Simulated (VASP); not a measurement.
# V (Im-3m) in VASP: further runs, part 2 of 2

VASP 6.6.1.

## (3) Single point, PBE+U, collinear spin

INCAR

```
ALGO     = Normal         # electronic algorithm
EDIFF    = 1E-6           # SCF threshold, eV
ENCUT    = 500            # plane-wave cutoff, eV
GGA      = PE             # functional
GGA_COMPAT= False        
ISIF     = 2              # what is computed and relaxed
ISMEAR   = -1             # smearing method
ISPIN    = 2              # spin polarisation
LASPH    = True           # aspherical terms in the spheres
LCHARG   = False          # write CHGCAR
LDAU     = True           # DFT+U
LDAUJ    = 0            
LDAUL    = 2              # shell
LDAUPRINT= 1            
LDAUTYPE = 2            
LDAUU    = 4.3            # U, eV
LMAXMIX  = 4              # l up to which the mixer works
LORBIT   = 11             # projections on sites
LREAL    = False          # projectors in reciprocal space
LWAVE    = False          # write WAVECAR
MAGMOM   = 0.06 0.06      # initial moments
NBANDS   = 24             # bands
NELM     = 200            # most SCF steps
PREC     = Accurate       # precision mode
SIGMA    = 0.1            # smearing width, eV
```

KPOINTS

```
k-points
0
Gamma
  10 10 10
```

POSCAR

```
V
1.0
    3.0240000000      0.0000000000      0.0000000000
    0.0000000000      3.0240000000      0.0000000000
    0.0000000000      0.0000000000      3.0240000000
V
2
Direct
    0.0000000000      0.0000000000      0.0000000000
    0.5000000000      0.5000000000      0.5000000000
```

Potentials or basis: VASP PAW PBE potentials, release 64 (V_sv).

Run with:

```
$ cat potpaw_PBE.64/V_sv/POTCAR > POTCAR
$ mpirun -np 1 vasp_std > vasp.out
```

OUTCAR:

```text
EDIFF = 1E-6
   ENCUT = 500
   GGA = PE
   ISIF = 2
   ISMEAR = -1
   ISPIN = 2
   LASPH = True
   LORBIT = 11
   LREAL = False
   NELM = 200
   PREC = Accurate

 ion  position               nearest neighbor table
   1  0.000  0.000  0.000-   2 2.62   2 2.62   2 2.62   2 2.62   2 2.62   2 2.62   2 2.62   2 2.62

   2  0.500  0.500  0.500-   1 2.62   1 2.62   1 2.62   1 2.62   1 2.62   1 2.62   1 2.62   1 2.62

  LATTYP: Found a simple cubic cell.
 ALAT       =     3.0240000000

  Lattice vectors:

 A1 = (   3.0240000000,   0.0000000000,   0.0000000000)
 A2 = (   0.0000000000,   3.0240000000,   0.0000000000)
 A3 = (   0.0000000000,   0.0000000000,   3.0240000000)

Analysis of symmetry for initial positions (statically):
=====================================================================
 Subroutine PRICEL returns following result:

  LATTYP: Found a body centered cubic cell.
 ALAT       =     3.0240000000
[... 12 lines left out ...]
 Subroutine GETGRP returns: Found 48 space group operations
 (whereof 48 operations were pure point group operations)
 out of a pool of 48 trial point group operations.

The static configuration has the point symmetry O_h .

Analysis of symmetry for dynamics (positions and initial velocities):
=====================================================================
 Subroutine PRICEL returns following result:

  LATTYP: Found a body centered cubic cell.
 ALAT       =     3.0240000000
[... 12 lines left out ...]
 Subroutine GETGRP returns: Found 48 space group operations
 (whereof 48 operations were pure point group operations)
 out of a pool of 48 trial point group operations.

The dynamic configuration has the point symmetry O_h .
[... 226 lines left out ...]
  o =  0.3455  v =  0.0000 -0.8882 -0.0000 -0.4594  0.0000  0.0000  0.0000  0.0000  0.0000  0.0000      0.0000  0.0000  0.0000  0.0000  0.0000  0.0000  0.0000  0.0000  0.0000  0.0000
  o =  0.3456  v =  0.0000  0.0000  0.0000  0.0000  0.0000  0.0000  0.9526  0.0000 -0.3042  0.0000      0.0000  0.0000  0.0000  0.0000  0.0000  0.0000  0.0000  0.0000  0.0000  0.0000
  o =  0.3456  v =  0.0000  0.0000  0.0000  0.0000  0.0000  0.0000 -0.3042  0.0000 -0.9526 -0.0000      0.0000  0.0000  0.0000  0.0000  0.0000  0.0000  0.0000  0.0000  0.0000  0.0000
  o =  0.3456  v =  0.0000  0.0000  0.0000  0.0000  0.0000  1.0000  0.0000  0.0000  0.0000  0.0000      0.0000  0.0000  0.0000  0.0000  0.0000  0.0000  0.0000  0.0000  0.0000  0.0000

 number of electron      25.9999992 magnetization      -0.0001134

 Free energy of the ion-electron system (eV)
  ---------------------------------------------------
  ext. energy  EPLUGINS =         0.00000000
  ---------------------------------------------------
  free energy    TOTEN  =        -9.05334688 eV

  energy without entropy =       -8.93120749  energy(sigma->0) =       -8.99227718

 E-fermi :   9.7684     XC(G=0): -12.8057

 val. band max:        9.7674284578   @ k =   0.5000   0.3000   0.0000
 cond. band min:       9.7766811531   @ k =   0.3000   0.1000   0.1000
 fundamental gap:      0.0092526954
 Fermi energy:         9.7684158906

 spin component 1

 k-point     1 :       0.0000    0.0000    0.0000
  band No.  band energies     occupation
      1     -54.7144      1.00000
      2     -54.4180      1.00000
      3     -28.5983      1.00000
      4     -28.5983      1.00000
      5     -28.5983      1.00000
      6     -28.0410      1.00000
[... 1289 lines left out ...]
     23      26.8018      0.00000
     24      27.7178      0.00000

 [... further k-points ...]
[... 5 lines left out ...]
  --------------------------------------------------------------------------------------
  -------------------------------------------------------------------------------------
  Total        1.2789720      1.2789720      1.2789720     -0.0000000      0.0000000      0.0000000
  in kB       74.1013730     74.1013730     74.1013730     -0.0000000      0.0000000      0.0000000
  external PRESSURE =      74.1013730 kB  Pullay stress =       0.0000000 kB

 VOLUME and BASIS-vectors are now :
 -----------------------------------------------------------------------------
  energy-cutoff  :      500.00
  volume of cell :       27.65
      direct lattice vectors                 reciprocal lattice vectors
     3.024000000  0.000000000  0.000000000     0.330687831  0.000000000  0.000000000
     0.000000000  3.024000000  0.000000000     0.000000000  0.330687831  0.000000000
     0.000000000  0.000000000  3.024000000     0.000000000  0.000000000  0.330687831

 POSITION                                       TOTAL-FORCE (eV/Angst)
 -----------------------------------------------------------------------------------
      0.00000      0.00000      0.00000         0.000000      0.000000      0.000000
      1.51200      1.51200      1.51200        -0.000000     -0.000000     -0.000000
 -----------------------------------------------------------------------------------
    total drift:                                0.000000      0.000000     -0.000000

  FREE ENERGIE OF THE ION-ELECTRON SYSTEM (eV)
  ---------------------------------------------------
  free  energy   TOTEN  =        -9.0533468763 eV

  energy  without entropy=       -8.9312074901  energy(sigma->0) =       -8.99227718

 total charge

# of ion       s       p       d       tot
------------------------------------------
    1        2.351   6.248   2.943  11.541
    2        2.351   6.248   2.943  11.541
--------------------------------------------------
tot          4.701  12.496   5.885  23.083

 magnetization (x)

# of ion       s       p       d       tot
------------------------------------------
    1        0.000  -0.000  -0.000  -0.000
    2        0.000  -0.000  -0.000  -0.000
--------------------------------------------------
tot          0.000  -0.000  -0.000  -0.000
```

OSZICAR:

```text
N       E                     dE             d eps       ncg     rms          rms(c)
DAV:   1     0.292372554795E+03    0.29237E+03   -0.13890E+04  5416   0.120E+03
DAV:   2    -0.488575537875E+01   -0.29726E+03   -0.28764E+03  5480   0.405E+02
DAV:   3    -0.123930662159E+02   -0.75073E+01   -0.74815E+01  6264   0.747E+01
DAV:   4    -0.124425573478E+02   -0.49491E-01   -0.49490E-01  5848   0.647E+00
DAV:   5    -0.124432718969E+02   -0.71455E-03   -0.71453E-03  6264   0.719E-01    0.249E+01
DAV:   6    -0.906217422421E+01    0.33811E+01   -0.71965E+00  5608   0.324E+01    0.211E+00
DAV:   7    -0.903864351755E+01    0.23531E-01   -0.15773E-01  5776   0.280E+00    0.123E+00
DAV:   8    -0.904529853307E+01   -0.66550E-02   -0.54753E-02  5824   0.142E+00    0.593E-01
DAV:   9    -0.905968715391E+01   -0.14389E-01   -0.14019E-02  6272   0.469E-01    0.584E-01
DAV:  10    -0.907763120234E+01   -0.17944E-01   -0.12407E-02  5752   0.364E-01    0.871E-01
DAV:  11    -0.904834980854E+01    0.29281E-01   -0.69178E-02  5664   0.903E-01    0.295E-01
DAV:  12    -0.905740660000E+01   -0.90568E-02   -0.16028E-02  5624   0.516E-01    0.478E-01
DAV:  13    -0.905338396184E+01    0.40226E-02   -0.93320E-03  5680   0.321E-01    0.134E-01
DAV:  14    -0.905326623727E+01    0.11772E-03   -0.15175E-03  5840   0.151E-01    0.396E-02
DAV:  15    -0.905337820646E+01   -0.11197E-03   -0.35009E-04  5664   0.923E-02    0.477E-02
DAV:  16    -0.905334772222E+01    0.30484E-04   -0.11028E-04  5680   0.566E-02    0.186E-02
DAV:  17    -0.905334659911E+01    0.11231E-05   -0.14540E-05  5032   0.146E-02    0.450E-03
DAV:  18    -0.905334687635E+01   -0.27723E-06   -0.89295E-07  2992   0.657E-03
   1 F= -.90533469E+01 E0= -.89922772E+01  d E =-.122139E+00  mag=     0.0002
```

It took 1.8 min on 1 thread of Intel Xeon 8259CL, shared host; peak memory 0.18 GiB.

What came out:

```
Free energy                                           : -9.0533 eV
Pressure                                              : 7.4 GPa
Band gap on the k mesh                                : zero (filled and empty bands overlap)
Net moment                                            : 0.00 μB per cell
Valence electrons inside the program's atomic spheres : V 11.54
```

Eigenvalues of the final occupation matrices:
```csv
site,spin,trace,eigenvalues
site 1 d,1,1.48,0.22 0.22 0.35 0.35 0.35
site 1 d,2,1.49,0.22 0.22 0.35 0.35 0.35
site 2 d,1,1.48,0.22 0.22 0.35 0.35 0.35
site 2 d,2,1.49,0.22 0.22 0.35 0.35 0.35
```

Caveat: the cell stands under pressure; the U is typed as a test and isn't derived for this compound.

## (4) Single point, PBE+U, collinear spin, antiferromagnetic start

INCAR

```
PREC = Accurate
ENCUT = 500
EDIFF = 1E-6
ISMEAR = -1
SIGMA = 0.1
LREAL = False
LASPH = True
NELM = 200
ALGO = Normal
ISIF = 2
LWAVE = False
LCHARG = False
ISPIN = 2
MAGMOM = 2 -2
LORBIT = 11
LMAXMIX = 4
LDAU = True
LDAUTYPE = 2
LDAUL = 2
LDAUU = 4.3
LDAUJ = 0
LDAUPRINT = 1
GGA = PE
NBANDS = 24
GGA_COMPAT = False
```

KPOINTS

```
Automatic mesh
0
Gamma
  10 10 10
```

POSCAR is that of step 3.

Run with:

```
$ cat potpaw_PBE.64/V_sv/POTCAR > POTCAR
$ mpirun -np 1 vasp_std > vasp.out
```

It took 2.4 min on 1 thread of Intel Xeon 8259CL, shared host; peak memory 0.18 GiB.

Results (log left out):

* Free energy: -9.5847 eV
* Pressure: 30.8 GPa
* Band gap on the k mesh: zero (filled and empty bands overlap)
* Net moment: 0.00 μB per cell
* Site moments: V +2.29, -2.29 μB
* Valence electrons inside the program's atomic spheres: V 11.70

Levels at points of the mesh, in eV from the Fermi level:
Spin up:
```csv
k point,band 10,band 11,band 12,band 13,band 14,band 15,band 16,band 17
"(0.00, 0.00, 0.00)",-2.01,-2.01,-0.06,-0.06,-0.06,4.20,4.20,5.88
"(0.50, 0.00, 0.00)",-2.58,-0.62,-0.62,-0.31,0.35,1.75,3.64,3.64
"(0.50, 0.50, 0.00)",-2.29,-1.27,-1.27,1.34,1.34,3.20,3.64,4.03
"(0.50, 0.50, 0.50)",-2.24,-2.24,0.62,0.62,0.62,3.27,3.27,5.84
```
Spin down:
```csv
k point,band 11,band 12,band 13,band 14,band 15,band 16
"(0.00, 0.00, 0.00)",-2.01,-0.06,-0.06,-0.06,4.20,4.20
"(0.50, 0.00, 0.00)",-0.62,-0.62,-0.31,0.35,1.75,3.64
"(0.50, 0.50, 0.00)",-1.27,-1.27,1.34,1.34,3.20,3.64
"(0.50, 0.50, 0.50)",-2.24,0.62,0.62,0.62,3.27,3.27
```

Eigenvalues of the final occupation matrices:
| site | spin | trace | eigenvalues |
| --- | --- | --- | --- |
| site 1 d | 1 | 2.74 | 0.30 0.30 0.71 0.71 0.71 |
| site 1 d | 2 | 0.47 | 0.09 0.09 0.10 0.10 0.10 |
| site 2 d | 1 | 0.47 | 0.09 0.09 0.10 0.10 0.10 |
| site 2 d | 2 | 2.74 | 0.30 0.30 0.71 0.71 0.71 |

Caveat: the cell stands under pressure; the antiferromagnetic order is the one typed at the start, and another may lie lower; the U is typed as a test and isn't derived for this compound.

## (5) Single point, PBE+U, collinear spin, ferromagnetic start

INCAR

```
SYSTEM = V
ALGO     = Normal         ! electronic algorithm
EDIFF    = 1E-6           ! SCF threshold, eV
ENCUT    = 500            ! plane-wave cutoff, eV
GGA      = PE             ! functional
GGA_COMPAT= .False.      
ISIF     = 2              ! what is computed and relaxed
ISMEAR   = -1             ! smearing method
ISPIN    = 2              ! spin polarisation
LASPH    = .True.         ! aspherical terms in the spheres
LCHARG   = .False.        ! write CHGCAR
LDAU     = .True.         ! DFT+U
LDAUJ    = 0            
LDAUL    = 2              ! shell
LDAUPRINT= 1            
LDAUTYPE = 2            
LDAUU    = 4.3            ! U, eV
LMAXMIX  = 4              ! l up to which the mixer works
LORBIT   = 11             ! projections on sites
LREAL    = .False.        ! projectors in reciprocal space
LWAVE    = .False.        ! write WAVECAR
MAGMOM   = 0.8 0.8        ! initial moments
NBANDS   = 24             ! bands
NELM     = 200            ! most SCF steps
PREC     = Accurate       ! precision mode
SIGMA    = 0.1            ! smearing width, eV
```

KPOINTS

```
k-points
0
Gamma
  10 10 10
  0 0 0
```

POSCAR is that of step 4.

Run with:

```
$ cat potpaw_PBE.64/V_sv/POTCAR > POTCAR
$ mpirun -np 1 vasp_std > vasp.out
```

Run time: 92 s. Hardware: 1 thread of Intel Xeon 8259CL, shared host; peak memory 0.18 GiB.

The run converged. Its results:

- Free energy: -9.2915 eV
- Pressure: 18.5 GPa
- Net moment: 2.31 μB per cell
- Site moments: V +1.06 μB
- Valence electrons inside the program's atomic spheres: V 11.54

Levels at points of the mesh, in eV from the Fermi level:
Spin up:
```csv
k point,band 11,band 12,band 13,band 14,band 15,band 16,band 17,band 18
"(0.00, 0.00, 0.00)",-2.90,-1.41,-1.41,-1.41,1.73,1.73,1.73,2.50
"(0.50, 0.00, 0.00)",-0.94,-0.94,-0.94,-0.94,-0.51,-0.51,0.07,0.07
"(0.50, 0.50, 0.00)",-2.82,-2.82,0.48,0.48,1.91,1.91,2.10,2.10
"(0.50, 0.50, 0.50)",-2.67,-2.67,-2.67,-2.67,2.90,2.90,2.90,2.90
```
Spin down:
| k point | band 9 | band 10 | band 11 | band 12 | band 13 | band 14 | band 15 | band 16 |
| --- | --- | --- | --- | --- | --- | --- | --- | --- |
| (0.00, 0.00, 0.00) | -7.13 | -2.93 | -2.93 | 1.57 | 1.57 | 1.57 | 2.44 | 2.44 |
| (0.50, 0.00, 0.00) | -3.38 | -3.38 | -0.54 | -0.54 | 1.82 | 1.82 | 1.82 | 1.82 |
| (0.50, 0.50, 0.00) | -2.85 | -2.85 | -0.03 | -0.03 | 0.90 | 0.90 | 2.79 | 2.79 |
| (0.50, 0.50, 0.50) | -0.54 | -0.54 | -0.54 | -0.54 | -0.54 | -0.54 | 2.91 | 2.91 |

Eigenvalues of the final occupation matrices:
```csv
site,spin,trace,eigenvalues
site 1 d,1,1.99,0.19 0.19 0.54 0.54 0.54
site 1 d,2,0.97,0.15 0.15 0.15 0.26 0.26
site 2 d,1,1.99,0.19 0.19 0.54 0.54 0.54
site 2 d,2,0.97,0.15 0.15 0.15 0.26 0.26
```

Caveat: the cell stands under pressure; the U is typed as a test and isn't derived for this compound. The state reached can hang on the start; a lower one may exist.

## (6) Single point, PBE+U, collinear spin

INCAR

```
PREC     = Accurate       # precision mode
ENCUT    = 500            # plane-wave cutoff, eV
EDIFF    = 1E-6           # SCF threshold, eV
ISMEAR   = -1             # smearing method
SIGMA    = 0.1            # smearing width, eV
LREAL    = False          # projectors in reciprocal space
LASPH    = True           # aspherical terms in the spheres
NELM     = 200            # most SCF steps
ALGO     = Normal         # electronic algorithm
ISIF     = 2              # what is computed and relaxed
LWAVE    = False          # write WAVECAR
LCHARG   = False          # write CHGCAR
ISPIN    = 2              # spin polarisation
MAGMOM   = 0 2            # initial moments
LORBIT   = 11             # projections on sites
LMAXMIX  = 4              # l up to which the mixer works
LDAU     = True           # DFT+U
LDAUTYPE = 2            
LDAUL    = 2              # shell
LDAUU    = 4.3            # U, eV
LDAUJ    = 0            
LDAUPRINT= 1            
GGA      = PE             # functional
NBANDS   = 24             # bands
GGA_COMPAT= False
```

KPOINTS

```
Automatic mesh
0
Gamma
  10 10 10
```

POSCAR is that of step 5.

Potentials or basis: VASP PAW PBE potentials, release 64 (V_sv).

Run with:

```
$ cat potpaw_PBE.64/V_sv/POTCAR > POTCAR
$ mpirun -np 1 vasp_std > vasp.out
```

Wall time 2.4 min (1 thread of Intel Xeon 8259CL, shared host); peak memory 0.18 GiB.

The run converged. Its results:

```
Free energy                                           : -9.5365 eV
Pressure                                              : 23.2 GPa
Net moment                                            : 1.68 μB per cell
Site moments                                          : V -1.06, +2.42 μB
Valence electrons inside the program's atomic spheres : V 11.56, 11.67
```

Levels at points of the mesh, in eV from the Fermi level:
Spin up:
| k point | band 12 | band 13 | band 14 | band 15 | band 16 | band 17 |
| --- | --- | --- | --- | --- | --- | --- |
| (0.00, 0.00, 0.00) | -0.62 | -0.62 | -0.62 | 3.32 | 3.32 | 3.65 |
| (0.50, 0.00, 0.00) | -0.96 | -0.51 | 0.04 | 0.67 | 1.52 | 1.52 |
| (0.50, 0.50, 0.00) | -1.95 | 0.84 | 0.84 | 2.78 | 2.97 | 2.99 |
| (0.50, 0.50, 0.50) | -0.83 | -0.83 | -0.83 | 3.06 | 3.06 | 4.37 |
Spin down:
```
           k point  band 10  band 11  band 12  band 13  band 14  band 15
(0.00, 0.00, 0.00)    -2.70    -2.70     0.79     0.79     0.79     3.58
(0.50, 0.00, 0.00)    -2.52    -1.40     0.28     0.28     1.28     1.68
(0.50, 0.50, 0.00)    -2.69    -0.49    -0.49     1.40     1.40     1.71
(0.50, 0.50, 0.50)    -1.44    -1.44     0.62     0.62     0.62     1.77
```

Eigenvalues of the final occupation matrices:
```tsv
site	spin	trace	eigenvalues
site 1 d	1	0.96	0.12 0.12 0.24 0.24 0.24
site 1 d	2	2.07	0.40 0.40 0.40 0.43 0.43
site 2 d	1	2.72	0.29 0.29 0.71 0.71 0.71
site 2 d	2	0.39	0.08 0.08 0.08 0.08 0.08
```

Caveat: the cell stands under pressure; the U is typed as a test and isn't derived for this compound.

## (7) The runs side by side

| spin | gap on the mesh (eV) | pressure (GPa) | moment (μB) |
| --- | --- | --- | --- |
| collinear, ferromagnetic start | none | 18.5 | 2.31 |
| collinear | none | 23.2 | 1.68 |
| collinear, antiferromagnetic start | none | 30.8 | 0.00 |

Alike in all rows: task single point; level PBE+U; potentials or basis VASP PAW PBE potentials, release 64 (V_sv); V d U = 4.3 eV; cell as given; k mesh 10 × 10 × 10; cutoff (eV) 500; smearing fermi-dirac 0.1 eV.

Caveats: the cell stands under pressure; the U is typed as a test and isn't derived for this compound; the antiferromagnetic order is the one typed at the start, and another may lie lower (at least some runs).

Absolute energies hang on the potentials; compare differences alone.
